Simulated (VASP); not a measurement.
# ReP2 in VASP: notebook

Runs on ReP2. Level: PBEsol. Tasks: single point.

Program: VASP 6.6.1. These are calculated values, not measurements. Logs are shortened: lines on timing, memory, paths and dates and some standing lists are left out, and cuts for length are marked.

**1. The cell of the first run**

The structure is trigonal, space group P-3m1 (No. 164). The conventional cell has a = 3.068 Å, b = 3.068 Å, c = 5.132 Å, α = 90.00°, β = 90.00°, γ = 120.00°. Within 3.2 Å of Re (site symmetry -3m) lie 6 P at 2.43 Å and 6 Re at 3.07 Å. P (site symmetry 3m) has 3 Re at 2.43 Å and 9 P at 2.52 to 3.07 Å within 3.2 Å.

**2. Single point, PBEsol (13.95 Å³/atom)**

The input, INCAR:

```
SYSTEM = ReP2
PREC = Accurate
ENCUT = 520
EDIFF = 1E-7
ISMEAR = 0
SIGMA = 0.05
LREAL = .FALSE.
LASPH = .TRUE.
NELM = 100
ALGO = Normal
ISIF = 2
LWAVE = .FALSE.
LCHARG = .FALSE.
GGA = PS
NBANDS = 16
```

The input, KPOINTS:

```
Automatic mesh
0
G
  12 12 6
  0 0 0
```

The input, POSCAR:

```
ReP2
1.0
    3.0681594896      0.0000000000      0.0000000000
   -1.5340797448      2.6571040608      0.0000000000
    0.0000000000      0.0000000000      5.1317221180
Re P
1 2
Direct
    0.0000000000      0.0000000000      0.0000000000
    0.3333333333      0.6666666667      0.3254818750
    0.6666666667      0.3333333333      0.6745181250
```

Potentials or basis: VASP PAW PBE potentials, release 64 (Re, P).

Run with:

```
cat potpaw_PBE.64/Re/POTCAR potpaw_PBE.64/P/POTCAR > POTCAR
mpirun -np 1 vasp_std > vasp.out
```

OUTCAR:

```text
SYSTEM = ReP2
   PREC = Accurate
   ENCUT = 520
   EDIFF = 1E-7
   ISMEAR = 0
   LREAL = .FALSE.
   LASPH = .TRUE.
   NELM = 100
   ISIF = 2
   GGA = PS

 ion  position               nearest neighbor table
   1  0.000  0.000  0.000-   2 2.43   3 2.43   2 2.43   3 2.43   3 2.43   2 2.43
   2  0.333  0.667  0.325-   1 2.43   1 2.43   1 2.43   3 2.52   3 2.52   3 2.52
   3  0.667  0.333  0.675-   1 2.43   1 2.43   1 2.43   2 2.52   2 2.52   2 2.52

  LATTYP: Found a hexagonal cell.
 ALAT       =     3.0681594896
 C/A-ratio  =     1.6725734550

  Lattice vectors:

 A1 = (   3.0681594896,   0.0000000000,   0.0000000000)
 A2 = (  -1.5340797448,   2.6571040608,   0.0000000000)
 A3 = (   0.0000000000,   0.0000000000,   5.1317221180)

Analysis of symmetry for initial positions (statically):
=====================================================================
 Subroutine PRICEL returns:
 Original cell was already a primitive cell.

 Routine SETGRP: Setting up the symmetry group for a
 hexagonal supercell.

 Subroutine GETGRP returns: Found 12 space group operations
 (whereof 12 operations were pure point group operations)
 out of a pool of 24 trial point group operations.

The static configuration has the point symmetry D_3d.

Analysis of symmetry for dynamics (positions and initial velocities):
=====================================================================
 Subroutine PRICEL returns:
 Original cell was already a primitive cell.

 Routine SETGRP: Setting up the symmetry group for a
 hexagonal supercell.

 Subroutine GETGRP returns: Found 12 space group operations
 (whereof 12 operations were pure point group operations)
 out of a pool of 24 trial point group operations.

The dynamic configuration has the point symmetry D_3d.

 Subroutine INISYM returns: Found 12 space group operations
 (whereof 12 operations are pure point group operations),
 and found     1 'primitive' translations

----------------------------------------------------------------------------------------

                                     Primitive cell

  volume of cell :      41.8359

  direct lattice vectors                    reciprocal lattice vectors
     3.068159490  0.000000000  0.000000000     0.325928298  0.188174791  0.000000000
    -1.534079745  2.657104061  0.000000000     0.000000000  0.376349581  0.000000000
     0.000000000  0.000000000  5.131722118     0.000000000  0.000000000  0.194866358

  length of vectors
     3.068159490  3.068159490  5.131722118     0.376349581  0.376349581  0.194866358

[... 85 lines left out ...]
   NSW    =      0    number of steps for IOM
   IBRION =     -1    ionic relax: 0-MD 1-quasi-New 2-CG
   NFREE  =      0    steps in history (QN), initial steepest desc. (CG)
   ISIF   =      2    stress and relaxation
   ISYM   =      2    0-nonsym 1-usesym 2-fastsym
   POTIM  = 0.5000    time-step for ionic-motion
   TEBEG  =    0.0;   TEEND  =   0.0 temperature during run
   PSTRESS=    0.0 pullay stress
   NELECT =      17.0000    total number of electrons
   NUPDOWN=      -1.0000    fix difference up-down
   EMIN   =  10.00;   EMAX   =-10.00  energy-range for DOS
   EFERMI =   0.00;   METHOD = LEGACY
   ISMEAR =     0;   SIGMA  =   0.05  broadening in eV -4-tet -1-fermi 0-gaus
   EFERMI_NEDOS =   21; number of points for ismear=-14 and -15
   IALGO  =     38    algorithm
   IMIX   =      4    mixing-type and parameters
     AMIX     =   0.40;   BMIX     =  1.00
     AMIX_MAG =   1.60;   BMIX_MAG =  1.00
  volume/ion in A,a.u.               =      13.95        94.11
  Fermi-wavevector in a.u.,A,eV,Ry     =   1.212573  2.291431 20.005102  1.470334
  Thomas-Fermi vector in A             =   2.348053
   LORBIT       =      0    0 simple, 1 ext, 2 COOP (PROOUT), +10 PAW based schemes
   GGA     = PS    functional components
   LHFCALC =     F    Hartree Fock is set to
   AEXX    =    0.0000 exact exchange contribution
   IVDW    =     0    specifies the selected vdW correction
   LEPSILON=     F    determine dielectric tensor
   LRPA    =     F    only Hartree local field effects (RPA)
 non-spin polarized calculation
 Gauss-broadening in eV      SIGMA  =   0.05
  energy-cutoff  :      520.00
  volume of cell :       41.84
 maximum number of plane-waves:      1148
 NGX is ok and might be reduce to    24
   NGX = 11   NGY = 11   NGZ = 19

 number of electron      17.0000000 magnetization

 Free energy of the ion-electron system (eV)
  ---------------------------------------------------
  ext. energy  EPLUGINS =         0.00000000
  ---------------------------------------------------
  free energy    TOTEN  =       -25.50614497 eV

  energy without entropy =      -25.50395387  energy(sigma->0) =      -25.50504942

 E-fermi :   9.8534     XC(G=0): -12.4501

 val. band max:        9.8319796766   @ k =   0.0833   0.0833   0.0000
 cond. band min:       9.8547458638   @ k =   0.3333  -0.0000   0.3333
 fundamental gap:      0.0227661872
 Fermi energy:         9.8534405383

 k-point     1 :       0.0000    0.0000    0.0000
  band No.  band energies     occupation
      1      -5.9836      2.00000
      2      -0.6302      2.00000
      3       0.9908      2.00000
      4       6.3321      2.00000
      5       6.3321      2.00000
      6       7.5993      2.00000
[... 433 lines left out ...]
      3       2.3733      2.00000
      4       5.6852      2.00000
      5       6.6018      2.00000
      6       7.1665      2.00000
[... 8 lines left out ...]
     15      17.5810      0.00000
     16      18.9646      0.00000

 [... further k-points ...]

------------------------ aborting loop because EDIFF is reached ----------------------------------------

  FORCE on cell =-STRESS in cart. coord.  units (eV):
  Direction    XX          YY          ZZ          XY          YZ          ZX
  --------------------------------------------------------------------------------------
  -------------------------------------------------------------------------------------
  Total       -0.5521057     -0.5521057     -0.5220080      0.0000000     -0.0000000      0.0000000
  in kB      -21.1438073    -21.1438073    -19.9911638      0.0000000     -0.0000000      0.0000000
  external PRESSURE =     -20.7595928 kB  Pullay stress =       0.0000000 kB

 VOLUME and BASIS-vectors are now :
 -----------------------------------------------------------------------------
  energy-cutoff  :      520.00
  volume of cell :       41.84
      direct lattice vectors                 reciprocal lattice vectors
     3.068159490  0.000000000  0.000000000     0.325928298  0.188174791  0.000000000
    -1.534079745  2.657104061  0.000000000     0.000000000  0.376349581  0.000000000
     0.000000000  0.000000000  5.131722118     0.000000000  0.000000000  0.194866358

 POSITION                                       TOTAL-FORCE (eV/Angst)
 -----------------------------------------------------------------------------------
      0.00000      0.00000      0.00000        -0.000000      0.000000      0.000000
     -0.00000      1.77140      1.67028         0.000000     -0.000000      0.079904
      1.53408      0.88570      3.46144        -0.000000      0.000000     -0.079904
 -----------------------------------------------------------------------------------
    total drift:                                0.000000     -0.000000      0.000000

  FREE ENERGIE OF THE ION-ELECTRON SYSTEM (eV)
  ---------------------------------------------------
  free  energy   TOTEN  =       -25.5061449681 eV

  energy  without entropy=      -25.5039538721  energy(sigma->0) =      -25.50504942
```

It took 44 s on 1 thread of Intel Xeon 8481C, shared host; peak memory 0.21 GiB.

What came out:

```
Free energy            : -25.5061 eV
Pressure               : -2.1 GPa
Largest force          : 0.080 eV/Å
Band gap on the k mesh : zero (an odd number of electrons rules out a gap without spin polarisation)
```

Forces in eV/Å, atoms in the order of the input:
```
Re   0.000  0.000  0.000
P    0.000  0.000  0.080
P    0.000  0.000 -0.080
```

Levels at points of the mesh, in eV from the Fermi level:
```csv
k point,band 6,band 7,band 8,band 9,band 10,band 11
"(0.00, 0.00, 0.00)",-2.25,-1.11,-1.11,2.71,2.71,2.78
"(0.50, 0.00, 0.00)",-3.26,-2.77,-1.77,-1.54,1.33,2.48
"(0.00, 0.00, 0.50)",-3.41,-1.27,-1.27,1.03,1.03,3.24
"(0.50, 0.00, 0.50)",-4.06,-3.49,0.95,1.31,1.34,1.84
```

Caveat: the PAW data sets were made with another functional, which shifts forces and pressure a little; spin-orbit coupling is left out, which moves the levels of the heavy elements; an odd number of electrons without spin polarisation forces a metal; a magnetic or distorted state may lie lower.

[end of part 1 of 2]

The gap in the log of VASP goes by the Fermi energy; the results here count the filled bands.